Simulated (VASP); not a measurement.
# Zr4HS8 in VASP: a series of runs

The runs below take Zr4HS8 through single point, with LDA.

All numbers are computed with VASP 6.6.1; they aren't measurements. Logs are shortened: lines on timing, memory, paths and dates and some standing lists are left out, and cuts for length are marked.

**1. The cell of the first run**

The cell holds a slab with vacuum, 13 atoms: a = 7.360 Å, b = 7.360 Å, c = 15.900 Å, α = 90.00°, β = 90.00°, γ = 120.00°.

**2. Single point, LDA, collinear spin, zero start**

File INCAR:

```
SYSTEM = Zr4HS8
PREC = Accurate
ENCUT = 400
EDIFF = 1E-6
ISMEAR = 0
SIGMA = 0.05
LREAL = .FALSE.
LASPH = .TRUE.
NELM = 200
ALGO = Normal
ISIF = 2
LWAVE = .FALSE.
LCHARG = .FALSE.
ISPIN = 2
MAGMOM = 0 0 0 0 0 0 0 0 0 0 0 0 0
LORBIT = 11
LMAXMIX = 4
NBANDS = 64
GGA_COMPAT = .FALSE.
NELMDL = -8
```

File KPOINTS:

```
Automatic mesh
0
G
  2 2 1
  0 0 0
```

File POSCAR:

```
Zr4HS8
1.0
    7.3600000000      0.0000000000      0.0000000000
   -3.6800000000      6.3739470000      0.0000000000
    0.0000000000      0.0000000000     15.9000000000
Zr S H
4 8 1
Direct
    0.0062346189      0.0096004877      0.1441027044
    0.0212853268      0.5158434797      0.1460225786
    0.5260933224      0.0115852862      0.1414435849
    0.5302199210      0.5357452768      0.1490741509
    0.3501156314      0.1731652303      0.2357575472
    0.1937390559      0.3493147966      0.0620669182
    0.3559166819      0.6901368963      0.2367993711
    0.1864812799      0.8516098424      0.0574888679
    0.8509648081      0.1820845074      0.2354547799
    0.6828220938      0.3521841333      0.0604218239
    0.8570341028      0.6877733687      0.2374785535
    0.6851887285      0.8442133265      0.0516470440
    0.3212670204      0.1096690951      0.3170851572
```

Potentials or basis: VASP PAW LDA potentials, release 64 (Zr_sv, S, H).

On the command line:

```bash
> cat potpaw_LDA.64/Zr_sv/POTCAR potpaw_LDA.64/S/POTCAR potpaw_LDA.64/H/POTCAR > POTCAR
> mpirun -np 1 vasp_std > vasp.out
```

OUTCAR:

```text
SYSTEM = Zr4HS8
   PREC = Accurate
   ENCUT = 400
   EDIFF = 1E-6
   ISMEAR = 0
   LREAL = .FALSE.
   LASPH = .TRUE.
   NELM = 200
   ISIF = 2
   ISPIN = 2
   LORBIT = 11
   NELMDL = -8

 ion  position               nearest neighbor table
   1  0.006  0.010  0.144-  12 2.52   6 2.53  11 2.53   9 2.55   8 2.56   5 2.63   4 3.50   3 3.54
                             2 3.67   2 3.69   3 3.82   4 3.87
   2  0.021  0.516  0.146-   6 2.54  10 2.55   9 2.56   8 2.56   7 2.58  11 2.59   1 3.67   4 3.68
                             3 3.68   3 3.68   4 3.69   1 3.69
   3  0.526  0.012  0.141-  12 2.52  10 2.53   8 2.54   7 2.55   9 2.55   5 2.62   4 3.52   1 3.54
                             2 3.68   2 3.68   1 3.82   4 3.84
   4  0.530  0.536  0.149-  12 2.50  11 2.51   7 2.52   6 2.56  10 2.57   5 2.69   1 3.50   3 3.52
                             2 3.68   2 3.69   3 3.84   1 3.87
   5  0.350  0.173  0.236-  13 1.36   3 2.62   1 2.63   4 2.69
   6  0.194  0.349  0.062-   1 2.53   2 2.54   4 2.56
   7  0.356  0.690  0.237-   4 2.52   3 2.55   2 2.58
   8  0.186  0.852  0.057-   3 2.54   1 2.56   2 2.56
   9  0.851  0.182  0.235-   1 2.55   3 2.55   2 2.56
  10  0.683  0.352  0.060-   3 2.53   2 2.55   4 2.57
  11  0.857  0.688  0.237-   4 2.51   1 2.53   2 2.59
  12  0.685  0.844  0.052-   4 2.50   1 2.52   3 2.52
  13  0.321  0.110  0.317-   5 1.36

  LATTYP: Found a hexagonal cell.
 ALAT       =     7.3600000000
 C/A-ratio  =     2.1603260870

  Lattice vectors:

 A1 = (   7.3600000000,   0.0000000000,   0.0000000000)
 A2 = (  -3.6800000000,   6.3739470000,   0.0000000000)
 A3 = (   0.0000000000,   0.0000000000,  15.9000000000)

Analysis of symmetry for initial positions (statically):
=====================================================================
 Subroutine PRICEL returns:
 Original cell was already a primitive cell.

 Routine SETGRP: Setting up the symmetry group for a
 hexagonal supercell.

 Subroutine GETGRP returns: Found  1 space group operations
 (whereof  1 operations were pure point group operations)
 out of a pool of 24 trial point group operations.

The static configuration has the point symmetry C_1 .

Analysis of symmetry for dynamics (positions and initial velocities):
=====================================================================
 Subroutine PRICEL returns:
 Original cell was already a primitive cell.

[... 183 lines left out ...]
      1     -50.7280      1.00000
      2     -50.6956      1.00000
      3     -50.6842      1.00000
      4     -50.6822      1.00000
      5     -29.1356      1.00000
      6     -29.0950      1.00000
[... 241 lines left out ...]
     59       1.1462      0.00000
     60       1.1749      0.00000
 Fermi energy:        -1.0960241984

 spin component 2

 k-point     1 :       0.0000    0.0000    0.0000
  band No.  band energies     occupation
      1     -50.7280      1.00000
      2     -50.6956      1.00000
      3     -50.6842      1.00000
      4     -50.6822      1.00000
      5     -29.1356      1.00000
      6     -29.0950      1.00000
[... 241 lines left out ...]
     59       1.1462      0.00000
     60       1.1749      0.00000
 [bands above 60 left out]

------------------------ aborting loop because EDIFF is reached ----------------------------------------

  FORCE on cell =-STRESS in cart. coord.  units (eV):
  Direction    XX          YY          ZZ          XY          YZ          ZX
  --------------------------------------------------------------------------------------
  -------------------------------------------------------------------------------------
  Total       -5.2046898     -4.8672622      0.1827422      0.1165313      0.5817842      0.0257455
  in kB      -11.1794915    -10.4547088      0.3925239      0.2503052      1.2496520      0.0553004
  external PRESSURE =      -7.0805588 kB  Pullay stress =       0.0000000 kB

 VOLUME and BASIS-vectors are now :
 -----------------------------------------------------------------------------
  energy-cutoff  :      400.00
  volume of cell :      745.90
      direct lattice vectors                 reciprocal lattice vectors
     7.360000000  0.000000000  0.000000000     0.135869565  0.078444330  0.000000000
    -3.680000000  6.373947000  0.000000000     0.000000000  0.156888659  0.000000000
     0.000000000  0.000000000 15.900000000     0.000000000  0.000000000  0.062893082

 POSITION                                       TOTAL-FORCE (eV/Angst)
 -----------------------------------------------------------------------------------
      0.01056      0.06119      2.29123         0.025394      0.015676     -0.026623
     -1.74164      3.28796      2.32176        -0.016627     -0.020488     -0.006146
      3.82941      0.07384      2.24895         0.040579     -0.049379      0.002097
      1.93088      3.41481      2.37028        -0.011639     -0.033486      0.023393
      1.93960      1.10375      3.74855        -0.053648      0.021798     -0.018737
      0.14044      2.22651      0.98686        -0.002870     -0.002373     -0.049453
      0.07984      4.39890      3.76511        -0.003883     -0.011303      0.020542
     -1.76142      5.42812      0.91407         0.001987     -0.009143     -0.028105
      5.59303      1.16060      3.74373         0.023201     -0.023582      0.004803
      3.72953      2.24480      0.96071        -0.030729     -0.021617      0.003766
      3.77676      4.38383      3.77591         0.009448     -0.000831      0.017321
      1.93628      5.38097      0.82119         0.006933     -0.044935     -0.028800
      1.96094      0.69902      5.04165         0.011856      0.179664      0.085942
 -----------------------------------------------------------------------------------
    total drift:                                0.000330      0.000214      0.000349

  FREE ENERGIE OF THE ION-ELECTRON SYSTEM (eV)
  ---------------------------------------------------
  free  energy   TOTEN  =       -95.5776073305 eV

  energy  without entropy=      -95.5638814024  energy(sigma->0) =      -95.57074437

 total charge

# of ion       s       p       d       tot
------------------------------------------
    1        2.176   6.022   1.517   9.715
    2        2.175   6.020   1.484   9.679
    3        2.175   6.022   1.516   9.713
    4        2.175   6.018   1.527   9.720
    5        1.307   2.492   0.000   3.799
    6        1.340   2.414   0.000   3.754
    7        1.340   2.413   0.000   3.753
    8        1.340   2.410   0.000   3.750
    9        1.339   2.411   0.000   3.751
   10        1.340   2.411   0.000   3.751
   11        1.340   2.414   0.000   3.753
   12        1.344   2.413   0.000   3.757
   13        0.526   0.035   0.000   0.562
--------------------------------------------------
tot         19.916  43.496   6.043  69.455

 magnetization (x)

# of ion       s       p       d       tot
------------------------------------------
    1        0.000  -0.000  -0.000  -0.000
    2        0.000   0.000  -0.000  -0.000
    3        0.000  -0.000  -0.000  -0.000
    4        0.000   0.000  -0.000  -0.000
    5       -0.000  -0.000   0.000  -0.000
    6       -0.000  -0.000   0.000  -0.000
    7        0.000   0.000   0.000   0.000
    8        0.000  -0.000   0.000  -0.000
    9       -0.000  -0.000   0.000  -0.000
   10        0.000  -0.000   0.000  -0.000
   11       -0.000  -0.000   0.000  -0.000
   12        0.000   0.000   0.000   0.000
   13        0.000   0.000   0.000   0.000
--------------------------------------------------
tot          0.000  -0.000  -0.000  -0.000
```

stdout:

```text
POSCAR found type information on POSCAR ZrS H
 POSCAR found :  3 types and      13 ions
 scaLAPACK will be used
 LDA part: xc-table for (Slater(with rela. corr.)+CA(PZ))
 , standard interpolation
 POSCAR, INCAR and KPOINTS ok, starting setup
 FFT: planning ... GRIDC
 FFT: planning ... GRID_SOFT
 FFT: planning ... GRID
 WAVECAR not read
 entering main loop
```

It took 13 min on 1 thread of Oxide Virtual Turin-like, shared host; peak memory 0.54 GiB.

Results:

```
Free energy                                           : -95.5776 eV
Largest force                                         : 0.200 eV/Å
Net moment                                            : 0.00 μB per cell
Valence electrons inside the program's atomic spheres : Zr 9.71, 9.68, 9.72 (each value once); S 3.80, 3.75, 3.76 (each value once); H 0.56
```

Forces in eV/Å, atoms in the order of the input:
```
Zr   0.025  0.016 -0.027
Zr  -0.017 -0.020 -0.006
Zr   0.041 -0.049  0.002
Zr  -0.012 -0.033  0.023
S   -0.054  0.022 -0.019
S   -0.003 -0.002 -0.049
S   -0.004 -0.011  0.021
S    0.002 -0.009 -0.028
S    0.023 -0.024  0.005
S   -0.031 -0.022  0.004
S    0.009 -0.001  0.017
S    0.007 -0.045 -0.029
H    0.012  0.180  0.086
```

Caveat: the k points lie up to 0.49 Å⁻¹ apart; there is no dipole correction, which matters where the two faces differ; no moment was typed at the start, so none could form.

**3. Single point, LDA, collinear spin, zero start**

File INCAR:

```
PREC = Accurate
ENCUT = 400
EDIFF = 1E-6
ISMEAR = 0
SIGMA = 0.05
LREAL = False
LASPH = True
NELM = 200
ALGO = Normal
ISIF = 2
LWAVE = False
LCHARG = False
ISPIN = 2
MAGMOM = 0 0 0 0 0 0 0 0 0 0 0 0 0
LORBIT = 11
LMAXMIX = 4
GGA = CA
NBANDS = 64
GGA_COMPAT = False
NELMDL = -8
```

File KPOINTS:

```
Automatic mesh
0
Gamma
  2 2 1
```

File POSCAR:

```
Zr4HS8
1.0
    7.3600000000      0.0000000000      0.0000000000
   -3.6800000000      6.3739470000      0.0000000000
    0.0000000000      0.0000000000     15.9000000000
Zr S H
4 8 1
Direct
    0.0231649979      0.0122465719      0.1427901887
    0.0274664910      0.5275332537      0.1482906289
    0.5072080608      0.0075783498      0.1487915094
    0.5207889436      0.5151104959      0.1498206918
    0.3439363512      0.1790827567      0.2376994340
    0.1847492578      0.3538664504      0.0610368553
    0.3521074706      0.6826975499      0.2400854088
    0.1840962039      0.8522717556      0.0546411321
    0.8408136349      0.1955530851      0.2472977358
    0.6872363210      0.3476006311      0.0626799371
    0.8562679098      0.6912241347      0.2376342767
    0.6815465868      0.8509195323      0.0613880503
   -0.0586861925      0.0972414738      0.2826871069
```

Potentials or basis: VASP PAW LDA potentials, release 64 (Zr_sv, S, H).

On the command line:

```bash
> cat potpaw_LDA.64/Zr_sv/POTCAR potpaw_LDA.64/S/POTCAR potpaw_LDA.64/H/POTCAR > POTCAR
> mpirun -np 1 vasp_std > vasp.out
```

It took 10 min on 1 thread of Oxide Virtual Turin-like, shared host; peak memory 0.53 GiB.

The run converged. Its results:

* Free energy: -95.3935 eV
* Largest force: 0.080 eV/Å
* Net moment: 0.00 μB per cell
* Valence electrons inside the program's atomic spheres: Zr 9.72, 9.70, 9.68 (each value once); S 3.75, 3.76 (each value once); H 0.54

Forces in eV/Å, atoms in the order of the input:
```
Zr  -0.013  0.004  0.005
Zr   0.009  0.019  0.004
Zr  -0.001 -0.004 -0.001
Zr  -0.005 -0.004  0.004
S    0.001  0.007  0.019
S   -0.001  0.001 -0.010
S   -0.005  0.000  0.014
S    0.010 -0.014 -0.023
S    0.055 -0.036  0.046
S    0.003 -0.002 -0.025
S    0.000  0.003  0.017
S   -0.001 -0.003 -0.023
H   -0.051  0.028 -0.027
```

Levels at points of the mesh, in eV from the Fermi level:
Spin up:
| k point | band 44 | band 45 | band 46 | band 47 | band 48 | band 49 | band 50 | band 51 | band 52 | band 53 |
| --- | --- | --- | --- | --- | --- | --- | --- | --- | --- | --- |
| (0.00, 0.00, 0.00) | -2.14 | -2.12 | -2.03 | -1.35 | -1.25 | -0.18 | -0.07 | 0.07 | 0.47 | 0.51 |
| (0.50, 0.00, 0.00) | -2.34 | -2.08 | -2.01 | -1.77 | -1.58 | 0.14 | 0.39 | 0.93 | 1.01 | 1.27 |
| (0.00, 0.50, 0.00) | -2.34 | -2.09 | -2.00 | -1.77 | -1.58 | 0.14 | 0.39 | 0.93 | 1.01 | 1.27 |
| (0.50, 0.50, 0.00) | -2.32 | -2.09 | -1.98 | -1.87 | -1.58 | 0.10 | 0.39 | 0.97 | 1.02 | 1.31 |
Spin down:
| k point | band 45 | band 46 | band 47 | band 48 | band 49 | band 50 | band 51 | band 52 |
| --- | --- | --- | --- | --- | --- | --- | --- | --- |
| (0.00, 0.00, 0.00) | -2.12 | -2.03 | -1.35 | -1.25 | -0.18 | -0.07 | 0.07 | 0.47 |
| (0.50, 0.00, 0.00) | -2.08 | -2.01 | -1.77 | -1.58 | 0.14 | 0.39 | 0.93 | 1.01 |
| (0.00, 0.50, 0.00) | -2.09 | -2.00 | -1.77 | -1.58 | 0.14 | 0.39 | 0.93 | 1.01 |
| (0.50, 0.50, 0.00) | -2.09 | -1.98 | -1.87 | -1.58 | 0.10 | 0.39 | 0.97 | 1.02 |

Caveat: the k points lie up to 0.49 Å⁻¹ apart; there is no dipole correction, which matters where the two faces differ; no moment was typed at the start, so none could form.
